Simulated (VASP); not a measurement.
# MgZnO2 (an interface model) in VASP: a series of runs

MgZnO2 (an interface model) is run at these levels: PBEsol, r2SCAN; tasks: single point.

All numbers are computed with VASP 6.6.1; they aren't measurements. Logs are shortened: lines on timing, memory, paths and dates and some standing lists are left out, and cuts for length are marked.

## 1. The cell of the first run

The cell holds layers of an interface, 12 atoms: a = 3.230 Å, b = 3.230 Å, c = 15.949 Å, α = 90.00°, β = 90.00°, γ = 120.00°.

## 2. Single point, PBEsol

INCAR

```
SYSTEM = MgZnO2
ALGO = Normal
EDIFF = 1E-6
ENCUT = 520
GGA = PS
GGA_COMPAT = .FALSE.
ISIF = 2
ISMEAR = -1
LASPH = .TRUE.
LCHARG = .FALSE.
LREAL = .FALSE.
LWAVE = .FALSE.
NBANDS = 51
NELM = 120
PREC = Accurate
SIGMA = 0.05
```

KPOINTS

```
k-points
0
G
  6 6 1
  0 0 0
```

POSCAR

```
MgZnO2
1.0
    3.2299240000      0.0000000000      0.0000000000
   -1.6149620000      2.7971960000      0.0000000000
    0.0000000000      0.0000000000     15.9487500000
Zn Mg O
3 3 6
Direct
    0.6666670000      0.3333330000      0.1630000000
    0.6666670000      0.3333330000      0.4899550000
    0.3333330000      0.6666670000      0.3264780000
    0.6666670000      0.3333330000      0.8248330000
    0.3333330000      0.6666670000      0.6549770000
    0.3333330000      0.6666670000      0.9946890000
    0.3333330000      0.6666670000      0.1234120000
    0.3333330000      0.6666670000      0.4503670000
    0.3333330000      0.6666670000      0.7837000000
    0.6666670000      0.3333330000      0.2868890000
    0.6666670000      0.3333330000      0.6138440000
    0.6666670000      0.3333330000      0.9535560000
```

Potentials or basis: VASP PAW PBE potentials, release 64 (Zn, Mg, O).

The run is started by

```console
> cat potpaw_PBE.64/Zn/POTCAR potpaw_PBE.64/Mg/POTCAR potpaw_PBE.64/O/POTCAR > POTCAR
> mpirun -np 1 vasp_std > vasp.out
```

OUTCAR:

```text
SYSTEM = MgZnO2
   EDIFF = 1E-6
   ENCUT = 520
   GGA = PS
   ISIF = 2
   ISMEAR = -1
   LASPH = .TRUE.
   LREAL = .FALSE.
   NELM = 120
   PREC = Accurate

 ion  position               nearest neighbor table
   1  0.667  0.333  0.163-   7 1.97   7 1.97   7 1.97  10 1.98   6 3.27   6 3.27   6 3.27
   2  0.667  0.333  0.490-   8 1.97   8 1.97   8 1.97  11 1.98   5 3.23   5 3.23   5 3.23
   3  0.333  0.667  0.326-  10 1.97  10 1.97  10 1.97   8 1.98
   4  0.667  0.333  0.825-   9 1.98   9 1.98   9 1.98  12 2.05   5 3.29   6 3.29   5 3.29   6 3.29
                             5 3.29   6 3.29
   5  0.333  0.667  0.655-  11 1.98  11 1.98  11 1.98   9 2.05   2 3.23   2 3.23   2 3.23   4 3.29
                             4 3.29   4 3.29
   6  0.333  0.667  0.995-  12 1.98  12 1.98  12 1.98   7 2.05   1 3.27   1 3.27   1 3.27   4 3.29
                             4 3.29   4 3.29
   7  0.333  0.667  0.123-   1 1.97   1 1.97   1 1.97   6 2.05
   8  0.333  0.667  0.450-   2 1.97   2 1.97   2 1.97   3 1.98
   9  0.333  0.667  0.784-   4 1.98   4 1.98   4 1.98   5 2.05
  10  0.667  0.333  0.287-   3 1.97   3 1.97   3 1.97   1 1.98
  11  0.667  0.333  0.614-   2 1.98   5 1.98   5 1.98   5 1.98
  12  0.667  0.333  0.954-   6 1.98   6 1.98   6 1.98   4 2.05

  LATTYP: Found a hexagonal cell.
 ALAT       =     3.2299240000
 C/A-ratio  =     4.9378096822

  Lattice vectors:

 A1 = (   3.2299240000,   0.0000000000,   0.0000000000)
 A2 = (  -1.6149620000,   2.7971960000,   0.0000000000)
 A3 = (   0.0000000000,   0.0000000000,  15.9487500000)

Analysis of symmetry for initial positions (statically):
=====================================================================
 Subroutine PRICEL returns:
 Original cell was already a primitive cell.

 Routine SETGRP: Setting up the symmetry group for a
 hexagonal supercell.

 Subroutine GETGRP returns: Found  6 space group operations
 (whereof  6 operations were pure point group operations)
 out of a pool of 24 trial point group operations.

The static configuration has the point symmetry C_3v.

Analysis of symmetry for dynamics (positions and initial velocities):
=====================================================================
 Subroutine PRICEL returns:
 Original cell was already a primitive cell.

 Routine SETGRP: Setting up the symmetry group for a
 hexagonal supercell.

 Subroutine GETGRP returns: Found  6 space group operations
[... 114 lines left out ...]
   TEBEG  =    0.0;   TEEND  =   0.0 temperature during run
   PSTRESS=    0.0 pullay stress
   NELECT =      78.0000    total number of electrons
   NUPDOWN=      -1.0000    fix difference up-down
   EMIN   =  10.00;   EMAX   =-10.00  energy-range for DOS
   EFERMI =   0.00;   METHOD = LEGACY
   ISMEAR =    -1;   SIGMA  =   0.05  broadening in eV -4-tet -1-fermi 0-gaus
   EFERMI_NEDOS =   21; number of points for ismear=-14 and -15
   IALGO  =     38    algorithm
   IMIX   =      4    mixing-type and parameters
     AMIX     =   0.40;   BMIX     =  1.00
     AMIX_MAG =   1.60;   BMIX_MAG =  1.00
  volume/ion in A,a.u.               =      12.01        81.03
  Fermi-wavevector in a.u.,A,eV,Ry     =   1.334215  2.521300 24.220127  1.780129
  Thomas-Fermi vector in A             =   2.463013
   LORBIT       =      0    0 simple, 1 ext, 2 COOP (PROOUT), +10 PAW based schemes
   GGA     = PS    functional components
   LHFCALC =     F    Hartree Fock is set to
   AEXX    =    0.0000 exact exchange contribution
   IVDW    =     0    specifies the selected vdW correction
   LEPSILON=     F    determine dielectric tensor
   LRPA    =     F    only Hartree local field effects (RPA)
 non-spin polarized calculation
  energy-cutoff  :      520.00
  volume of cell :      144.09
 maximum number of plane-waves:      3906
   NGX = 13   NGY = 13   NGZ = 59

 number of electron      78.0000064 magnetization

 Free energy of the ion-electron system (eV)
  ---------------------------------------------------
  ext. energy  EPLUGINS =         0.00000000
  ---------------------------------------------------
  free energy    TOTEN  =       -65.82153057 eV

  energy without entropy =      -65.82153016  energy(sigma->0) =      -65.82153036

 E-fermi :   2.1697     XC(G=0): -10.5147

 val. band max:        1.5265241525   @ k =   0.0000   0.0000   0.0000
 cond. band min:       2.7759828656   @ k =   0.0000   0.0000   0.0000
 fundamental gap:      1.2494587132
 Fermi energy:         2.1696818815

 k-point     1 :       0.0000    0.0000    0.0000
  band No.  band energies     occupation
      1     -16.3881      2.00000
      2     -16.1059      2.00000
      3     -15.8296      2.00000
      4     -15.6394      2.00000
      5     -15.4368      2.00000
      6     -15.1933      2.00000
[... 367 lines left out ...]
     50       9.9452      0.00000
     51      10.1984      0.00000

------------------------ aborting loop because EDIFF is reached ----------------------------------------

  FORCE on cell =-STRESS in cart. coord.  units (eV):
  Direction    XX          YY          ZZ          XY          YZ          ZX
  --------------------------------------------------------------------------------------
  -------------------------------------------------------------------------------------
  Total        0.7907797      0.7907796     -4.1778150     -0.0000000      0.0000000      0.0000000
  in kB        8.7927401      8.7927386    -46.4534456     -0.0000000      0.0000000      0.0000000
  external PRESSURE =      -9.6226556 kB  Pullay stress =       0.0000000 kB

 VOLUME and BASIS-vectors are now :
 -----------------------------------------------------------------------------
  energy-cutoff  :      520.00
  volume of cell :      144.09
      direct lattice vectors                 reciprocal lattice vectors
     3.229924000  0.000000000  0.000000000     0.309604808  0.178750434  0.000000000
    -1.614962000  2.797196000  0.000000000     0.000000000  0.357500869  0.000000000
     0.000000000  0.000000000 15.948750000     0.000000000  0.000000000  0.062700839

 POSITION                                       TOTAL-FORCE (eV/Angst)
 -----------------------------------------------------------------------------------
      1.61496      0.93240      2.59965        -0.000000      0.000000      0.050355
      1.61496      0.93240      7.81417         0.000000     -0.000000      0.072867
     -0.00000      1.86480      5.20692        -0.000000      0.000000     -0.035198
      1.61496      0.93240     13.15506        -0.000000      0.000000      0.240524
     -0.00000      1.86480     10.44606        -0.000000      0.000000      0.008616
     -0.00000      1.86480     15.86405        -0.000000      0.000000      0.212059
     -0.00000      1.86480      1.96827         0.000000      0.000000     -0.659274
     -0.00000      1.86480      7.18279        -0.000000      0.000000      0.029013
     -0.00000      1.86480     12.49904         0.000000     -0.000000     -0.234923
      1.61496      0.93240      4.57552         0.000000      0.000000      0.023243
      1.61496      0.93240      9.79004         0.000000     -0.000000      0.560239
      1.61496      0.93240     15.20803        -0.000000      0.000000     -0.267522
 -----------------------------------------------------------------------------------
    total drift:                               -0.000646      0.000378      0.000970

  FREE ENERGIE OF THE ION-ELECTRON SYSTEM (eV)
  ---------------------------------------------------
  free  energy   TOTEN  =       -65.8215305678 eV

  energy  without entropy=      -65.8215301589  energy(sigma->0) =      -65.82153036
```

OSZICAR:

```text
N       E                     dE             d eps       ncg     rms          rms(c)
DAV:   1     0.839849880685E+03    0.83985E+03   -0.36086E+04   714   0.185E+03
DAV:   2     0.729658822548E+02   -0.76688E+03   -0.71515E+03   746   0.466E+02
DAV:   3    -0.681624039370E+02   -0.14113E+03   -0.13734E+03   820   0.193E+02
DAV:   4    -0.759130754057E+02   -0.77507E+01   -0.77016E+01   820   0.484E+01
DAV:   5    -0.760098102172E+02   -0.96735E-01   -0.96590E-01   836   0.591E+00    0.219E+01
DAV:   6    -0.656498881792E+02    0.10360E+02   -0.36447E+01  1123   0.700E+01    0.121E+01
DAV:   7    -0.659699977934E+02   -0.32011E+00   -0.60865E+00   766   0.153E+01    0.775E+00
DAV:   8    -0.659685742357E+02    0.14236E-02   -0.18656E+00  1089   0.107E+01    0.266E+00
DAV:   9    -0.658291458771E+02    0.13943E+00   -0.36958E-01  1100   0.737E+00    0.114E+00
DAV:  10    -0.658199763799E+02    0.91695E-02   -0.21116E-01   859   0.246E+00    0.156E-01
DAV:  11    -0.658213613062E+02   -0.13849E-02   -0.12078E-02   876   0.108E+00    0.962E-02
DAV:  12    -0.658215107368E+02   -0.14943E-03   -0.11063E-03  1060   0.695E-01    0.697E-02
DAV:  13    -0.658215266217E+02   -0.15885E-04   -0.33044E-04   884   0.162E-01    0.228E-02
DAV:  14    -0.658215298366E+02   -0.32148E-05   -0.56211E-05   825   0.656E-02    0.113E-02
DAV:  15    -0.658215313215E+02   -0.14849E-05   -0.58607E-06   940   0.426E-02    0.821E-03
DAV:  16    -0.658215305678E+02    0.75364E-06   -0.21261E-06   612   0.172E-02
   1 F= -.65821531E+02 E0= -.65821530E+02  d E =-.408990E-06
```

stdout:

```text
POSCAR found type information on POSCAR ZnMgO
 POSCAR found :  3 types and      12 ions
 scaLAPACK will be used
 -----------------------------------------------------------------------------
|                                                                             |
|                                                                             |
|     You enforced a specific xc type in the INCAR file but a different       |
|     I HOPE YOU KNOW WHAT YOU ARE DOING!                                     |
|                                                                             |
 -----------------------------------------------------------------------------

 LDA part: xc-table for (Slater+PW92), standard interpolation
 POSCAR, INCAR and KPOINTS ok, starting setup
 FFT: planning ... GRIDC
 FFT: planning ... GRID_SOFT
 FFT: planning ... GRID
 WAVECAR not read
 entering main loop
```

Wall time 70 s (1 thread of Intel Xeon (Emerald Rapids), shared host); peak memory 0.26 GiB.

What came out:

- Free energy: -65.8215 eV
- Pressure: -1.0 GPa
- Largest force: 0.659 eV/Å
- Band gap on the k mesh: 1.25 eV

Forces in eV/Å, atoms in the order of the input:
```
Zn   0.000  0.000  0.050
Zn   0.000  0.000  0.073
Zn   0.000  0.000 -0.035
Mg   0.000  0.000  0.241
Mg   0.000  0.000  0.009
Mg   0.000  0.000  0.212
O    0.000  0.000 -0.659
O    0.000  0.000  0.029
O    0.000  0.000 -0.235
O    0.000  0.000  0.023
O    0.000  0.000  0.560
O    0.000  0.000 -0.268
```

Caveat: the PAW data sets were made with another functional, which shifts forces and pressure a little.

## 3. Single point, r2SCAN

This run uses another cell than the first one, of 11.73 Å³/atom.

POSCAR

```
MgZnO2
1.0
    3.2299240000      0.0000000000      0.0000000000
   -1.6149620000      2.7971960000      0.0000000000
    0.0000000000      0.0000000000     15.5840630000
Zn Mg O
3 3 6
Direct
    0.6666670000      0.3333330000      0.1593530000
    0.6666670000      0.3333330000      0.4936430000
    0.3333330000      0.6666670000      0.3262920000
    0.6666670000      0.3333330000      0.8241350000
    0.3333330000      0.6666670000      0.6576130000
    0.3333330000      0.6666670000      0.9908670000
    0.3333330000      0.6666670000      0.1182060000
    0.3333330000      0.6666670000      0.4533490000
    0.3333330000      0.6666670000      0.7846350000
    0.6666670000      0.3333330000      0.2862580000
    0.6666670000      0.3333330000      0.6202510000
    0.6666670000      0.3333330000      0.9510970000
```

INCAR.step1

```
ALGO     = Normal         # electronic algorithm
EDIFF    = 1E-5           # SCF threshold, eV
ENCUT    = 580            # plane-wave cutoff, eV
GGA      = PE             # functional
GGA_COMPAT= False        
ISMEAR   = -1             # smearing method
LASPH    = True           # aspherical terms in the spheres
LCHARG   = False          # write CHGCAR
LREAL    = False          # projectors in reciprocal space
LWAVE    = True           # write WAVECAR
NBANDS   = 51             # bands
NELM     = 120            # most SCF steps
PREC     = Accurate       # precision mode
SIGMA    = 0.05           # smearing width, eV
```

INCAR.step2

```
ALGO     = Normal         # electronic algorithm
EDIFF    = 1E-6           # SCF threshold, eV
ENCUT    = 580            # plane-wave cutoff, eV
GGA_COMPAT= False        
ISIF     = 2              # what is computed and relaxed
ISMEAR   = -1             # smearing method
ISTART   = 1            
LASPH    = True           # aspherical terms in the spheres
LCHARG   = False          # write CHGCAR
LMIXTAU  = True         
LREAL    = False          # projectors in reciprocal space
LWAVE    = False          # write WAVECAR
METAGGA  = R2SCAN         # meta-GGA
NBANDS   = 51             # bands
NELM     = 120            # most SCF steps
PREC     = Accurate       # precision mode
SIGMA    = 0.05           # smearing width, eV
```

KPOINTS

```
k-points
0
Gamma
  4 4 1
```

Potentials or basis: VASP PAW PBE potentials, release 64 (Zn, Mg, O).

The run is started by

```console
> cat potpaw_PBE.64/Zn/POTCAR potpaw_PBE.64/Mg/POTCAR potpaw_PBE.64/O/POTCAR > POTCAR
> cp INCAR.step1 INCAR
> mpirun -np 1 vasp_std > vasp.out
> cp INCAR.step2 INCAR
> mpirun -np 1 vasp_std > vasp.out
```

Run time: 4.2 min. Hardware: 1 thread of Intel Xeon (Emerald Rapids), shared host; peak memory 0.35 GiB.

It converged, with:

- Free energy: -102.2247 eV
- Pressure: 1.2 GPa
- Largest force: 0.165 eV/Å
- Band gap on the k mesh: 1.91 eV

Forces on the atoms (eV/Å):
```
Zn   0.000  0.000  0.005
Zn   0.000  0.000 -0.050
Zn   0.000  0.000 -0.004
Mg   0.000  0.000  0.006
Mg   0.000  0.000  0.042
Mg   0.000  0.000  0.012
O    0.000  0.000 -0.165
O    0.000  0.000  0.007
O    0.000  0.000  0.002
O    0.000  0.000  0.002
O    0.000  0.000  0.133
O    0.000  0.000  0.009
```

Stress tensor (GPa, compression positive):
```
 1.87  0.00  0.00
 0.00  1.87  0.00
 0.00  0.00 -0.19
```

Levels at points of the mesh, in eV from the valence-band top:
| k point | band 35 | band 36 | band 37 | band 38 | band 39 | band 40 | band 41 | band 42 | band 43 | band 44 |
| --- | --- | --- | --- | --- | --- | --- | --- | --- | --- | --- |
| (0.00, 0.00, 0.00) | -0.35 | -0.28 | -0.28 | 0.00 | 0.00 | 1.91 | 3.43 | 3.93 | 5.46 | 6.08 |
| (0.50, 0.00, 0.00) | -1.67 | -1.32 | -1.32 | -1.16 | -0.92 | 6.22 | 6.40 | 7.05 | 7.15 | 7.44 |

Caveat: the k points lie up to 0.56 Å⁻¹ apart; the PAW data sets were made with another functional, which shifts forces and pressure a little.
